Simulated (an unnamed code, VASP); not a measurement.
**One calculation of WSO, two programs**

```
W O S
1.0
     2.99207    0.00000    0.00000
    -1.49604    2.59121    0.00000
     0.00000    0.00000   30.21242
W O S
1 1 1
Direct
  0.33333 0.66667 0.30307
  0.66667 0.33333 0.34127
  0.66667 0.33333 0.24934
```

Alike in both runs: task single point; functional r2SCAN0; k mesh 6 × 6 × 1; no spin polarisation.

|  | VASP | unnamed code |
| --- | --- | --- |
| version | VASP 6.6.1 | unnamed code |
| potentials or method | VASP PAW PBE potentials, release 64 (W_sv, O, S) | plane waves, PAW |
| plane-wave cutoff (eV) | 520 | 500 |
| occupations | gaussian, width 0.01 eV | fixed |
| valence electrons in the cell | 26 | 26 |

```csv
,VASP,unnamed code,unnamed code less VASP
gap on the k mesh at the Fermi level (eV),2.93,2.91,-0.020
rms of the force components (eV/Å),0.196,0.232,+0.0365
```

VASP's potentials were made for PBE, not for r2SCAN0. Atom by atom the forces differ by 0.102 eV/Å (rms over components). The unnamed code's warnings: stress exchange threshold loose, stress scf threshold loose, xc potential rough in thin density.

Neither program's run includes spin-orbit coupling.

How long it took:

- unnamed code: 26 s of wall time on 1 NVIDIA H100 GPU, with 2 threads of an AMD EPYC 7R13 (Zen 3).

Each time is that of a single run on a shared host, so it is rough. A run may also have computed things that aren't shown. The unnamed code was a development build. These times show the scale of the cost.
